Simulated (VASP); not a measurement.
# AcP (Pm-3m) in VASP: notebook

Aim: see how the results for AcP move with the level of theory and the settings. Levels: LDA, PBE. Tasks: single point.

All numbers are computed with VASP 6.6.1; they aren't measurements. Logs are shortened: lines on timing, memory, paths and dates and some standing lists are left out, and cuts for length are marked.

**1. The cell of the first run**

The structure is cubic, space group Pm-3m (No. 221). The conventional cell has a = 3.769 Å, b = 3.769 Å, c = 3.769 Å, α = 90.00°, β = 90.00°, γ = 90.00°. Within 4.3 Å of Ac (site symmetry m-3m) lie 8 P at 3.26 Å and 6 Ac at 3.77 Å. P (site symmetry m-3m) has 8 Ac at 3.26 Å and 6 P at 3.77 Å within 4.3 Å.

**2. Single point, LDA**

Contents of INCAR:

```
PREC = Accurate ; ENCUT = 500
EDIFF = 1E-6 ; ISMEAR = 0
SIGMA = 0.05 ; LREAL = False
LASPH = True ; NELM = 200
ALGO = Normal ; ISIF = 2
LWAVE = False ; LCHARG = True
GGA = CA ; LELF = True
LVHAR = True ; NBANDS = 15
GGA_COMPAT = False ; LMAXMIX = 6
```

Contents of KPOINTS:

```
regular mesh
0
Gamma
  10 10 10
```

Contents of POSCAR:

```
AcP
1.0
    3.7691371160      0.0000000000      0.0000000000
    0.0000000000      3.7691371160      0.0000000000
    0.0000000000      0.0000000000      3.7691371160
Ac P
1 1
Direct
    0.0000000000      0.0000000000      0.0000000000
    0.5000000000      0.5000000000      0.5000000000
```

Potentials or basis: VASP PAW LDA potentials, release 64 (Ac, P).

On the command line:

```sh
> cat potpaw_LDA.64/Ac/POTCAR potpaw_LDA.64/P/POTCAR > POTCAR
> mpirun -np 1 vasp_std > vasp.out
```

OUTCAR:

```text
PREC = Accurate
   ENCUT = 500
   EDIFF = 1E-6
   ISMEAR = 0
   LREAL = False
   LASPH = True
   NELM = 200
   ISIF = 2
   GGA = CA

 ion  position               nearest neighbor table
   1  0.000  0.000  0.000-   2 3.26   2 3.26   2 3.26   2 3.26   2 3.26   2 3.26   2 3.26   2 3.26

   2  0.500  0.500  0.500-   1 3.26   1 3.26   1 3.26   1 3.26   1 3.26   1 3.26   1 3.26   1 3.26

  LATTYP: Found a simple cubic cell.
 ALAT       =     3.7691371160

  Lattice vectors:

 A1 = (   3.7691371160,   0.0000000000,   0.0000000000)
 A2 = (   0.0000000000,   3.7691371160,   0.0000000000)
 A3 = (   0.0000000000,   0.0000000000,   3.7691371160)

Analysis of symmetry for initial positions (statically):
=====================================================================
 Subroutine PRICEL returns:
 Original cell was already a primitive cell.

 Routine SETGRP: Setting up the symmetry group for a
 simple cubic supercell.

 Subroutine GETGRP returns: Found 48 space group operations
 (whereof 48 operations were pure point group operations)
 out of a pool of 48 trial point group operations.

The static configuration has the point symmetry O_h .

Analysis of symmetry for dynamics (positions and initial velocities):
=====================================================================
 Subroutine PRICEL returns:
 Original cell was already a primitive cell.

 Routine SETGRP: Setting up the symmetry group for a
 simple cubic supercell.

 Subroutine GETGRP returns: Found 48 space group operations
 (whereof 48 operations were pure point group operations)
 out of a pool of 48 trial point group operations.

The dynamic configuration has the point symmetry O_h .

 Subroutine INISYM returns: Found 48 space group operations
 (whereof 48 operations are pure point group operations),
 and found     1 'primitive' translations

----------------------------------------------------------------------------------------

                                     Primitive cell

  volume of cell :      53.5458

  direct lattice vectors                    reciprocal lattice vectors
     3.769137116  0.000000000  0.000000000     0.265312715  0.000000000  0.000000000
     0.000000000  3.769137116  0.000000000     0.000000000  0.265312715  0.000000000
     0.000000000  0.000000000  3.769137116     0.000000000  0.000000000  0.265312715

  length of vectors
     3.769137116  3.769137116  3.769137116     0.265312715  0.265312715  0.265312715

  position of ions in fractional coordinates (direct lattice)
     0.000000000  0.000000000  0.000000000
     0.500000000  0.500000000  0.500000000

  ion indices of the primitive-cell ions
   primitive index   ion index
                 1           1
                 2           2

----------------------------------------------------------------------------------------

 KPOINTS: regular mesh

Automatic generation of k-mesh.
 Grid dimensions read from file:
 generate k-points for:   10   10   10

 Generating k-lattice:

  Cartesian coordinates                     Fractional coordinates (reciprocal lattice)
     0.026531271  0.000000000  0.000000000     0.100000000  0.000000000  0.000000000
     0.000000000  0.026531271  0.000000000     0.000000000  0.100000000  0.000000000
     0.000000000  0.000000000  0.026531271     0.000000000  0.000000000  0.100000000

  Length of vectors
     0.026531271  0.026531271  0.026531271

  Shift w.r.t. Gamma in fractional coordinates (k-lattice)
     0.000000000  0.000000000  0.000000000

 Subroutine IBZKPT returns following result:
 ===========================================

 Found     56 irreducible k-points:

 Following reciprocal coordinates:
            Coordinates               Weight
  0.000000  0.000000  0.000000      1.000000
  0.100000  0.000000  0.000000      6.000000
  0.200000  0.000000  0.000000      6.000000
  0.300000  0.000000  0.000000      6.000000
  0.400000  0.000000  0.000000      6.000000
  0.500000  0.000000  0.000000      3.000000
[... 16 lines left out ...]
  0.200000  0.100000  0.100000     24.000000
  0.300000  0.100000  0.100000     24.000000
 [... further k-points ...]
   k-points           NKPTS =     56   k-points in BZ     NKDIM =     56   number of bands    NBANDS=     15
   number of dos      NEDOS =    301   number of ions     NIONS =      2
   total plane-waves  NPLWV =  21952
   dimension x,y,z NGX =    28 NGY =   28 NGZ =   28
   dimension x,y,z NGXF=    56 NGYF=   56 NGZF=   56
   ions per type =               1   1
   NGX,Y,Z   is equivalent  to a cutoff of  12.35, 12.35, 12.35 a.u.
   NGXF,Y,Z  is equivalent  to a cutoff of  24.70, 24.70, 24.70 a.u.
 SYSTEM =  unknown system
   PREC   = accura    normal or accurate (medium, high low for compatibility)
   ISTART =      0    job   : 0-new  1-cont  2-samecut
   ICHARG =      2    charge: 1-file 2-atom 10-const
   ISPIN  =      1    spin polarized calculation?
   LNONCOLLINEAR =      F non collinear calculations
   LSORBIT =      F    spin-orbit coupling
   LASPH  =      T    aspherical Exc in radial PAW
   ENCUT  =  500.0 eV  36.75 Ry    6.06 a.u.   6.87  6.87  6.87*2*pi/ulx,y,z
   NELM   =    200;   NELMIN=  2; NELMDL= -5     # of ELM steps
   EDIFF  = 0.1E-05   stopping-criterion for ELM
   LREAL  =      F    real-space projection
   EDIFFG = 0.1E-04   stopping-criterion for IOM
   NSW    =      0    number of steps for IOM
   IBRION =     -1    ionic relax: 0-MD 1-quasi-New 2-CG
   NFREE  =      0    steps in history (QN), initial steepest desc. (CG)
   ISIF   =      2    stress and relaxation
   ISYM   =      2    0-nonsym 1-usesym 2-fastsym
   POTIM  = 0.5000    time-step for ionic-motion
   TEBEG  =    0.0;   TEEND  =   0.0 temperature during run
   PSTRESS=    0.0 pullay stress
   NELECT =      16.0000    total number of electrons
   NUPDOWN=      -1.0000    fix difference up-down
   EMIN   =  10.00;   EMAX   =-10.00  energy-range for DOS
[... 5 lines left out ...]
     AMIX     =   0.40;   BMIX     =  1.00
     AMIX_MAG =   1.60;   BMIX_MAG =  1.00
  volume/ion in A,a.u.               =      26.77       180.67
  Fermi-wavevector in a.u.,A,eV,Ry     =   1.094476  2.068260 16.298114  1.197878
  Thomas-Fermi vector in A             =   2.230781
   LORBIT       =      0    0 simple, 1 ext, 2 COOP (PROOUT), +10 PAW based schemes
   GGA     = CA    functional components
   LHFCALC =     F    Hartree Fock is set to
   AEXX    =    0.0000 exact exchange contribution
   IVDW    =     0    specifies the selected vdW correction
   LEPSILON=     F    determine dielectric tensor
   LRPA    =     F    only Hartree local field effects (RPA)
 non-spin polarized calculation
 Gauss-broadening in eV      SIGMA  =   0.05
  energy-cutoff  :      500.00
  volume of cell :       53.55
 maximum number of plane-waves:      1379
 NGX is ok and might be reduce to    28
   NGX = 13   NGY = 13   NGZ = 13

 number of electron      15.9999999 magnetization

 Free energy of the ion-electron system (eV)
  ---------------------------------------------------
  ext. energy  EPLUGINS =         0.00000000
  ---------------------------------------------------
  free energy    TOTEN  =       -12.97662198 eV

  energy without entropy =      -12.97598394  energy(sigma->0) =      -12.97630296

 E-fermi :   7.0440     XC(G=0): -10.5407

 val. band max:        7.0434018914   @ k =   0.1000   0.1000   0.0000
 cond. band min:       7.0893284818   @ k =   0.5000   0.4000   0.0000
 fundamental gap:      0.0459265904
 Fermi energy:         7.0439712574

 k-point     1 :       0.0000    0.0000    0.0000
  band No.  band energies     occupation
      1     -27.9681      2.00000
      2      -7.3490      2.00000
      3      -7.3490      2.00000
      4      -7.3490      2.00000
      5      -2.9493      2.00000
      6       6.3411      2.00000
      7       6.3411      2.00000
      8       7.2269      0.00000
      9       7.2269      0.00000
     10       7.2269      0.00000
     11      10.1428      0.00000
     12      11.9072      0.00000
     13      11.9072      0.00000
     14      11.9072      0.00000
     15      12.4422      0.00000

 k-point     2 :       0.1000    0.0000    0.0000
  band No.  band energies     occupation
      1     -27.9619      2.00000
      2      -7.5194      2.00000
      3      -7.3352      2.00000
      4      -7.3352      2.00000
      5      -2.7747      2.00000
      6       6.0313      2.00000
      7       6.4123      2.00000
      8       7.1220      0.02729
      9       7.1220      0.02729
     10       7.2643      0.00000
     11      10.7365      0.00000
     12      11.6782      0.00000
     13      11.6782      0.00000
     14      11.7183      0.00000
     15      12.4192      0.00000

 k-point     3 :       0.2000    0.0000    0.0000
  band No.  band energies     occupation
      1     -27.9454      2.00000
      2      -7.9168      2.00000
      3      -7.2987      2.00000
      4      -7.2987      2.00000
      5      -2.3425      2.00000
      6       5.0243      2.00000
      7       6.6184      2.00000
      8       6.8500      2.00000
      9       6.8500      2.00000
     10       8.0549      0.00000
     11      11.2183      0.00000
     12      11.4989      0.00000
     13      11.4989      0.00000
     14      11.8359      0.00000
     15      12.3709      0.00000
[... 343 lines left out ...]
 k-point    23 :       0.2000    0.1000    0.1000
  band No.  band energies     occupation
      1     -27.9330      2.00000
      2      -7.8826      2.00000
      3      -7.4550      2.00000
      4      -7.4084      2.00000
      5      -2.1317      2.00000
      6       5.0389      2.00000
      7       6.1238      2.00000
      8       6.4115      2.00000
      9       7.5193      0.00000
     10       8.3888      0.00000
     11      10.7005      0.00000
     12      11.0641      0.00000
     13      11.9108      0.00000
     14      11.9337      0.00000
     15      12.5514      0.00000

 k-point    24 :       0.3000    0.1000    0.1000
  band No.  band energies     occupation
      1     -27.9126      2.00000
      2      -8.2884      2.00000
      3      -7.4001      2.00000
      4      -7.3599      2.00000
      5      -1.7289      2.00000
      6       4.1210      2.00000
      7       5.9387      2.00000
      8       6.5454      2.00000
      9       7.5511      0.00000
     10       9.5094      0.00000
     11      10.4534      0.00000
     12      10.8613      0.00000
     13      11.7489      0.00000
     14      12.0573      0.00000
     15      12.7731      0.00000

 [... further k-points ...]
[... 5 lines left out ...]
  --------------------------------------------------------------------------------------
  -------------------------------------------------------------------------------------
  Total       -1.4425295     -1.4425295     -1.4425295     -0.0000000      0.0000000      0.0000000
  in kB      -43.1627876    -43.1627876    -43.1627876     -0.0000000      0.0000000      0.0000000
  external PRESSURE =     -43.1627876 kB  Pullay stress =       0.0000000 kB

 VOLUME and BASIS-vectors are now :
 -----------------------------------------------------------------------------
  energy-cutoff  :      500.00
  volume of cell :       53.55
      direct lattice vectors                 reciprocal lattice vectors
     3.769137116  0.000000000  0.000000000     0.265312715  0.000000000  0.000000000
     0.000000000  3.769137116  0.000000000     0.000000000  0.265312715  0.000000000
     0.000000000  0.000000000  3.769137116     0.000000000  0.000000000  0.265312715

 POSITION                                       TOTAL-FORCE (eV/Angst)
 -----------------------------------------------------------------------------------
      0.00000      0.00000      0.00000         0.000000      0.000000      0.000000
      1.88457      1.88457      1.88457         0.000000      0.000000      0.000000
 -----------------------------------------------------------------------------------
    total drift:                               -0.000000      0.000000      0.000000

  FREE ENERGIE OF THE ION-ELECTRON SYSTEM (eV)
  ---------------------------------------------------
  free  energy   TOTEN  =       -12.9766219755 eV

  energy  without entropy=      -12.9759839396  energy(sigma->0) =      -12.97630296
```

It took 47 s on 1 thread of Intel Xeon 8259CL, shared host; peak memory 0.18 GiB.

What came out:

```yaml
Free_energy: -12.9766 eV
Pressure: -4.3 GPa
Band_gap_on_the_k_mesh: zero (bands 8 and 9 overlap by 0.38 eV)
```

Levels at points of the mesh, in eV from the Fermi level:
| k point | band 6 | band 7 | band 8 | band 9 | band 10 | band 11 |
| --- | --- | --- | --- | --- | --- | --- |
| (0.00, 0.00, 0.00) | -0.70 | -0.70 | 0.18 | 0.18 | 0.18 | 3.10 |
| (0.50, 0.00, 0.00) | -4.25 | -0.87 | -0.87 | 0.40 | 2.67 | 4.36 |
| (0.50, 0.50, 0.00) | -1.52 | -1.52 | -0.19 | 0.21 | 2.68 | 2.68 |
| (0.50, 0.50, 0.50) | -3.73 | -3.73 | -3.73 | 4.83 | 4.83 | 4.83 |

Caveat: the cell stands under tension; spin-orbit coupling is left out, which moves the levels of the heavy elements.

**3. Single point, PBE (27.31 Å³/atom)**

This run uses another cell than the first one, of 27.31 Å³/atom.

Contents of INCAR:

```
PREC = Accurate ; ENCUT = 500
EDIFF = 1E-6 ; ISMEAR = 0
SIGMA = 0.05 ; LREAL = F
LASPH = T ; NELM = 200
ALGO = Normal ; ISIF = 2
LWAVE = F ; LCHARG = T
GGA = PE ; LELF = T
LVHAR = T ; NBANDS = 15
GGA_COMPAT = F ; LMAXMIX = 6
```

KPOINTS is that of step 2.

Contents of POSCAR:

```
AcP
1.0
    3.7940990164      0.0000000000      0.0000000000
    0.0000000000      3.7940990164      0.0000000000
    0.0000000000      0.0000000000      3.7940990164
Ac P
1 1
Direct
    0.0000000000      0.0000000000      0.0000000000
    0.5000000000      0.5000000000      0.5000000000
```

Potentials or basis: VASP PAW PBE potentials, release 64 (Ac, P).

On the command line:

```sh
> cat potpaw_PBE.64/Ac/POTCAR potpaw_PBE.64/P/POTCAR > POTCAR
> mpirun -np 1 vasp_std > vasp.out
```

Wall time 63 s (1 thread of Intel Xeon 8259CL, shared host); peak memory 0.2 GiB.

It converged, with:

```
Free energy            : -11.6635 eV
Pressure               : -1.3 GPa
Band gap on the k mesh : zero (bands 8 and 9 overlap by 0.36 eV)
```

Levels at points of the mesh, in eV from the Fermi level:
| k point | band 4 | band 5 | band 6 | band 7 | band 8 | band 9 | band 10 | band 11 | band 12 | band 13 |
| --- | --- | --- | --- | --- | --- | --- | --- | --- | --- | --- |
| (0.00, 0.00, 0.00) | -14.52 | -9.97 | -0.57 | -0.57 | 0.14 | 0.14 | 0.14 | 3.04 | 4.95 | 4.95 |
| (0.50, 0.00, 0.00) | -14.38 | -8.26 | -4.18 | -0.85 | -0.85 | 0.52 | 2.76 | 4.44 | 4.71 | 4.71 |
| (0.50, 0.50, 0.00) | -14.27 | -9.00 | -1.57 | -1.57 | -0.10 | 0.21 | 2.70 | 2.70 | 2.70 | 4.68 |
| (0.50, 0.50, 0.50) | -15.27 | -8.17 | -3.65 | -3.65 | -3.65 | 4.88 | 4.88 | 4.88 | 6.13 | 6.14 |

Caveat: spin-orbit coupling is left out, which moves the levels of the heavy elements.

The gap in the log of VASP goes by the Fermi energy; the results here count the filled bands.